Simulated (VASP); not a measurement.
Here is a VASP 6.6.1 calculation.

Contents of INCAR:

```
SYSTEM = SiSe3
  PREC = Accurate
  ENCUT = 520
  EDIFF = 1E-7
  ISMEAR = 0
  SIGMA = 0.1
  LREAL = .FALSE.
  LASPH = .TRUE.
  NELM = 60
  ALGO = Normal
  ISIF = 2
  LWAVE = .FALSE.
  LCHARG = .FALSE.
  GGA = PE
  NBANDS = 45
```

Contents of KPOINTS:

```
Automatic mesh
0
G
  3 3 4
  0 0 0
```

POSCAR

```
SiSe3
1.0
    9.5176156400      0.0000000000      0.0000000000
   -4.7588078200      8.2424969200      0.0000000000
    0.0000000000      0.0000000000      4.8846043600
Si Se
3 9
Direct
    0.5000000000      0.0000000000      0.0000000000
    0.5000000000      0.5000000000      0.0000000000
    0.0000000000      0.5000000000      0.0000000000
    0.5000000000      0.0000000000      0.5000000000
    0.5000000000      0.7500000000      0.0000000000
    0.5000000000      0.2500000000      0.0000000000
    0.2500000000      0.7500000000      0.0000000000
    0.7500000000      0.2500000000      0.0000000000
    0.5000000000      0.5000000000      0.5000000000
    0.2500000000      0.5000000000      0.0000000000
    0.7500000000      0.5000000000      0.0000000000
    0.0000000000      0.5000000000      0.5000000000
```

Potentials or basis: VASP PAW PBE potentials, release 64 (Si, Se).

The run is started by

```bash
$ cat potpaw_PBE.64/Si/POTCAR potpaw_PBE.64/Se/POTCAR > POTCAR
$ mpirun -np 1 vasp_std > vasp.out
```

(1) Predict the pressure.

(2) Predict the band gap on the k mesh.

(3) What does it give for the largest force?

## Answers

(1) 10.8 GPa.

(2) zero (bands 33 and 34 overlap by 1.16 eV).

(3) 3.890 eV/Å.

Caveat: the stress differs along the axes, from 2 to 15 GPa; forces of over 1 eV/Å act on the atoms, so gaps and moduli don't describe the material at rest.

The PBE single point behind this (12 atoms in its input) took 4.3 min (wall time) on one MPI rank of Intel Xeon Platinum 8488C (Sapphire Rapids). The host was shared, so the time is rough.
